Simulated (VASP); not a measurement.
# Ta8HC4 (a cell with a defect) in VASP: single point with PBEsol

Aim: the single point of Ta8HC4 (a cell with a defect) with PBEsol.

Everything below comes from runs of VASP 6.6.1. Logs are shortened: lines on timing, memory, paths and dates and some standing lists are left out, and cuts for length are marked.

## (1) The cell of the first run

The cell holds a defect, 13 atoms: a = 5.814 Å, b = 5.814 Å, c = 6.191 Å, α = 105.44°, β = 105.44°, γ = 115.66°.

## (2) Single point, PBEsol (with an interstitial atom, then relaxed in part)

INCAR reads:

```
SYSTEM = Ta8HC4
  ALGO = Normal
  EDIFF = 1E-6
  ENCUT = 520
  GGA = PS
  ISIF = 2
  ISMEAR = 0
  LASPH = .TRUE.
  LCHARG = .TRUE.
  LELF = .TRUE.
  LREAL = .FALSE.
  LVHAR = .TRUE.
  LWAVE = .FALSE.
  NBANDS = 64
  NELM = 100
  PREC = Accurate
  SIGMA = 0.1
```

KPOINTS reads:

```
k-points
0
G
  5 5 5
  0 0 0
```

POSCAR reads:

```
Ta8HC4
1.0
    1.5476503499     -2.6806090383      4.9210802891
    1.5476503499     -2.6806090383     -4.9210802891
    3.0953006998      5.3612180767      0.0000000000
Ta C H
8 4 1
Direct
    0.4599521037      0.2078462945      0.1662987832
    0.9584477579      0.7063419230      0.1662988031
    0.4598335990      0.2053263241      0.6651647736
    0.9581693950      0.7064187395      0.6645928864
    0.0409408172      0.2935488408      0.3344945334
    0.5426150019      0.7924553525      0.3350751483
    0.0408288414      0.2910301004      0.8333687035
    0.5423338939      0.7925351455      0.8333687183
    0.4994839741      0.4985335952      0.4998323595
    0.0012938313      1.0003434709      0.4998323678
    0.5012363216      0.4978276773     -0.0009313437
   -0.0004542765      1.0010491800      0.0005995729
    0.2503371636      0.7493972961     -0.0002572124
```

Potentials or basis: VASP PAW PBE potentials, release 64 (Ta_pv, C, H).

Started as:

```console
$ cat potpaw_PBE.64/Ta_pv/POTCAR potpaw_PBE.64/C/POTCAR potpaw_PBE.64/H/POTCAR > POTCAR
$ mpirun -np 1 vasp_std > vasp.out
```

OUTCAR:

```text
SYSTEM = Ta8HC4
   EDIFF = 1E-6
   ENCUT = 520
   GGA = PS
   ISIF = 2
   ISMEAR = 0
   LASPH = .TRUE.
   LREAL = .FALSE.
   NELM = 100
   PREC = Accurate

 ion  position               nearest neighbor table
   1  0.460  0.208  0.166-  11 2.16  13 2.17   9 2.17  12 2.18   5 3.02   8 3.03   6 3.04   7 3.05
                             6 3.05   5 3.06   4 3.09   2 3.09   3 3.09   3 3.10   2 3.10   4 3.11
   2  0.958  0.706  0.166-  11 2.16  13 2.17  10 2.17  12 2.18   5 3.02   7 3.03   6 3.04   8 3.05
                             6 3.05   5 3.06   4 3.09   1 3.09   3 3.09   3 3.10   1 3.10   4 3.11
   3  0.460  0.205  0.665-   9 2.17  10 2.17  11 2.18   6 3.01   8 3.02   7 3.02   5 3.06   7 3.06
                             8 3.06   2 3.09   1 3.09   4 3.10   4 3.10   1 3.10   2 3.10
   4  0.958  0.706  0.665-  10 2.17   9 2.17  13 2.18  12 2.19   5 3.01   6 3.04   7 3.04   8 3.04
                             8 3.05   7 3.05   2 3.09   1 3.09   3 3.10   3 3.10   1 3.11   2 3.11
   5  0.041  0.294  0.334-   9 2.17  10 2.17  12 2.18   4 3.01   1 3.02   2 3.02   3 3.06   2 3.06
                             1 3.06   7 3.09   8 3.09   6 3.10   6 3.10   8 3.10   7 3.10
   6  0.543  0.792  0.335-  10 2.17   9 2.17  13 2.18  11 2.19   3 3.01   4 3.04   2 3.04   1 3.04
                             1 3.05   2 3.05   8 3.09   7 3.09   5 3.10   5 3.10   7 3.11   8 3.11
   7  0.041  0.291  0.833-  12 2.16  13 2.17  10 2.17  11 2.18   3 3.02   2 3.03   4 3.04   1 3.05
                             4 3.05   3 3.06   6 3.09   8 3.09   5 3.09   5 3.10   8 3.10   6 3.11
   8  0.542  0.793  0.833-  12 2.16  13 2.17   9 2.17  11 2.18   3 3.02   1 3.03   4 3.04   2 3.05
                             4 3.05   3 3.06   6 3.09   7 3.09   5 3.09   5 3.10   7 3.10   6 3.11
   9  0.499  0.499  0.500-   6 2.17   4 2.17   3 2.17   5 2.17   1 2.17   8 2.17
  10  0.001  0.000  0.500-   6 2.17   4 2.17   3 2.17   5 2.17   2 2.17   7 2.17
  11  0.501  0.498  0.999-   2 2.16   1 2.16   3 2.18   8 2.18   7 2.18   6 2.19
  12  1.000  0.001  0.001-   7 2.16   8 2.16   5 2.18   1 2.18   2 2.18   4 2.19
  13  0.250  0.749  1.000-   7 2.17   8 2.17   2 2.17   1 2.17   4 2.18   6 2.18

  LATTYP: Found a face centered orthorhombic cell.
 ALAT       =     6.1906013995
 B/A-ratio  =     1.5898553215
 C/A-ratio  =     1.7320508076

  Lattice vectors:

 A1 = (   4.6429510497,   2.6806090384,  -4.9210802891)
 A2 = (   6.1906013996,   0.0000000001,   0.0000000000)
 A3 = (   1.5476503499,  -2.6806090383,  -4.9210802891)

Analysis of symmetry for initial positions (statically):
=====================================================================
 Subroutine PRICEL returns:
 Original cell was already a primitive cell.

 Routine SETGRP: Setting up the symmetry group for a
 face centered orthorhombic supercell.

 Subroutine GETGRP returns: Found  2 space group operations
 (whereof  1 operations were pure point group operations)
 out of a pool of  8 trial point group operations.
[... 161 lines left out ...]
  Fermi-wavevector in a.u.,A,eV,Ry     =   1.412925  2.670040 27.162074  1.996356
  Thomas-Fermi vector in A             =   2.534623
   LORBIT       =      0    0 simple, 1 ext, 2 COOP (PROOUT), +10 PAW based schemes
   GGA     = PS    functional components
   LHFCALC =     F    Hartree Fock is set to
   AEXX    =    0.0000 exact exchange contribution
   IVDW    =     0    specifies the selected vdW correction
   LEPSILON=     F    determine dielectric tensor
   LRPA    =     F    only Hartree local field effects (RPA)
 non-spin polarized calculation
 Gauss-broadening in eV      SIGMA  =   0.10
  energy-cutoff  :      520.00
  volume of cell :      163.33
 maximum number of plane-waves:      4439
 NGX is ok and might be reduce to    48

 number of electron     105.0000003 magnetization

 Free energy of the ion-electron system (eV)
  ---------------------------------------------------
  ext. energy  EPLUGINS =         0.00000000
  ---------------------------------------------------
  free energy    TOTEN  =      -150.39247282 eV

  energy without entropy =     -150.35898427  energy(sigma->0) =     -150.37572855

 E-fermi :   6.8243     XC(G=0): -13.0048

 val. band max:        6.8232972690   @ k =   0.4000   0.4000  -0.0000
 cond. band min:       6.8284583551   @ k =   0.4000   0.2000  -0.2000
 fundamental gap:      0.0051610861
 Fermi energy:         6.8242716481

 k-point     1 :       0.0000    0.0000    0.0000
  band No.  band energies     occupation
      1     -28.1819      2.00000
      2     -28.1278      2.00000
      3     -28.1112      2.00000
      4     -28.0973      2.00000
      5     -28.0653      2.00000
      6     -28.0517      2.00000
[... 1597 lines left out ...]
     63      10.2046      0.00000
     64      10.2417      0.00000

 [... further k-points ...]

------------------------ aborting loop because EDIFF is reached ----------------------------------------

  FORCE on cell =-STRESS in cart. coord.  units (eV):
  Direction    XX          YY          ZZ          XY          YZ          ZX
  --------------------------------------------------------------------------------------
  -------------------------------------------------------------------------------------
  Total        1.5851201      1.7587643      1.9276696     -0.1503803      0.2262876      0.3919413
  in kB       15.5494839     17.2528741     18.9097773     -1.4751792      2.2198033      3.8448098
  external PRESSURE =      17.2373784 kB  Pullay stress =       0.0000000 kB

 VOLUME and BASIS-vectors are now :
 -----------------------------------------------------------------------------
  energy-cutoff  :      520.00
  volume of cell :      163.33
      direct lattice vectors                 reciprocal lattice vectors
     1.547650350 -2.680609038  4.921080289     0.161535194 -0.093262388  0.101603707
     1.547650350 -2.680609038 -4.921080289     0.161535194 -0.093262388 -0.101603707
     3.095300700  5.361218077  0.000000000     0.161535194  0.093262388  0.000000000

 POSITION                                       TOTAL-FORCE (eV/Angst)
 -----------------------------------------------------------------------------------
      1.54826     -0.89854      1.24063         0.003649     -0.000407      0.041775
      3.09126     -3.57109      1.24063         0.001472      0.003364      0.041775
      3.08832      1.78306      1.25245        -0.000939     -0.000542      0.044323
      4.63332     -0.89908      1.23889        -0.002437     -0.001407      0.041287
      1.55303      0.89666     -1.24310         0.001181      0.000682     -0.044107
      3.10338     -1.78239     -1.22948         0.002036      0.001176     -0.041835
      3.09313      3.57829     -1.23126        -0.003838      0.000269     -0.041785
      4.64544      0.88961     -1.23126        -0.001686     -0.003458     -0.041785
      3.09171      0.00442      0.00468        -0.000004      0.000001      0.000098
      1.54967      2.67532      0.00468        -0.000001     -0.000004      0.000098
      4.63862      2.67812      0.01677         0.000593      0.000342     -0.000100
      1.55043     -2.67899      4.91368        -0.000641     -0.000370      0.000007
      4.64174      2.67994     -2.45591         0.000613      0.000354      0.000251
 -----------------------------------------------------------------------------------
    total drift:                               -0.015606      0.026825      0.000019

  FREE ENERGIE OF THE ION-ELECTRON SYSTEM (eV)
  ---------------------------------------------------
  free  energy   TOTEN  =      -150.3924728198 eV

  energy  without entropy=     -150.3589842750  energy(sigma->0) =     -150.37572855
```

It took 10 min on 1 thread of Intel Xeon 8259CL, shared host; peak memory 0.51 GiB.

What came out:

- Free energy: -150.3925 eV
- Pressure: 1.7 GPa
- Largest force: 0.044 eV/Å
- Band gap on the k mesh: zero (an odd number of electrons rules out a gap without spin polarisation)

Forces in eV/Å, atoms in the order of the input:
```
Ta   0.004  0.000  0.042
Ta   0.001  0.003  0.042
Ta  -0.001 -0.001  0.044
Ta  -0.002 -0.001  0.041
Ta   0.001  0.001 -0.044
Ta   0.002  0.001 -0.042
Ta  -0.004  0.000 -0.042
Ta  -0.002 -0.003 -0.042
C    0.000  0.000  0.000
C    0.000  0.000  0.000
C    0.001  0.000  0.000
C   -0.001  0.000  0.000
H    0.001  0.000  0.000
```

Stress tensor (GPa, compression positive):
```
 1.55 -0.15  0.38
-0.15  1.73  0.22
 0.38  0.22  1.89
```

Levels at points of the mesh, in eV from the Fermi level:
```csv
k point,band 48,band 49,band 50,band 51,band 52,band 53,band 54,band 55,band 56,band 57
"(0.00, 0.00, 0.00)",-1.39,-1.31,-0.65,-0.25,0.26,0.28,0.87,0.91,1.11,1.21
```

Caveat: the cell differs from its parent crystal (with an interstitial atom, then relaxed in part); the PAW data sets were made with another functional, which shifts forces and pressure a little; spin-orbit coupling is left out, which moves the levels of the heavy elements.
